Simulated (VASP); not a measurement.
Crystal: Zn.

```
Zn
1.0
     2.72237    0.00000    0.00000
    -1.36118    2.35764    0.00000
     0.00000    0.00000    5.06340
Zn
2
Direct
  0.66667 0.33333 0.75000
  0.33333 0.66667 0.25000
```

Base run:

```yaml
Program: VASP 6.6.1
Functional: HSE06
Potentials_or_basis: VASP PAW PBE potentials, release 64 (Zn)
Cutoff: 520 eV
k_mesh: 8 × 8 × 4
Occupations: fermi-dirac, width 0.05 eV
Spin: no spin polarisation
```

Its results: band gap on the k mesh zero (bands 12 and 13 overlap by 4.91 eV); pressure -4.0 GPa.

Question: The run is repeated on the same cell with these changes: functional from HSE06 to PBE0. What comes out?

Answer: Band gap on the k mesh zero (bands 12 and 13 overlap by 5.49 eV); pressure -4.5 GPa.

Caveats: the cell stands under tension; the PAW data sets were made with another functional, which shifts forces and pressure a little.

Of two timed runs behind this (inputs of 2 atoms), the shorter took 59 min of wall time and the longer 61 min, on 2 MPI ranks of Intel Xeon Platinum 8259CL (Skylake/Cascade Lake) or Intel Xeon Platinum 8488C (Sapphire Rapids). The hosts were shared with other jobs.
